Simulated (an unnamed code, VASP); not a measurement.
**SiP5 in VASP and in the unnamed code**

```xyz
6
Lattice="0.0000 3.8711 3.8711 3.8711 0.0000 3.8711 3.8711 3.8711 0.0000" Properties=species:S:1:pos:R:3 pbc="T T T"
Si    0.0000    0.0000    0.0000
P     2.9052    4.8369    2.9052
P     1.9355    1.9355    1.9355
P     4.8369    2.9052    2.9052
P     4.8369    4.8369    4.8369
P     2.9052    2.9052    4.8369
```

Change from the starting cell: species swapped into the Be5Au type (F-43m, No. 216).

Alike in both runs: task relaxation of cell and atoms; functional PBE; k mesh 4 × 4 × 4; occupations gaussian, width 0.1 eV; no spin polarisation.

|  | VASP | unnamed code |
| --- | --- | --- |
| version | VASP 6.6.1 | unnamed code |
| potentials or method | VASP PAW PBE potentials, release 64 (Si, P), cutoff 600 eV | scalar-relativistic, plane waves, PAW |
| valence electrons in the cell | 29 | 29 |

|  | VASP | unnamed code | unnamed code less VASP |
| --- | --- | --- | --- |
| gap on the k mesh at the Fermi level, each at its own relaxed structure (eV) | none | none | - |
| relaxed volume (Å³/atom) | 15.09 | 15.10 | +0.008 |
| relaxed length of the cell vector where the two differ most in proportion (Å) | 5.041 | 5.042 | +0.0009 |

A gap of «none» marks a metal or a gap that the smearing closes.

Noted on VASP's run: the volume moved by over 15 %.

Run times:

|  | VASP | unnamed code |
| --- | --- | --- |
| wall time | not given | 46 s |
| run on | 1 core | 1 thread |
| processor | Intel Xeon Platinum 8488C (Sapphire Rapids) | Intel Xeon at 2.5 GHz (Skylake/Cascade Lake) |
| launch command | `mpirun -np 1 vasp_std > vasp.out` | `dft run input.yaml --threads 1 --pin off --max-ram 2560MiB --backend cpu --events-out ev --progress --plain --runs-dir out` |

Each time is that of a single run on a shared host, so it is rough. The unnamed code's time covers its whole relaxation, of 6 steps. The unnamed code was a development build.
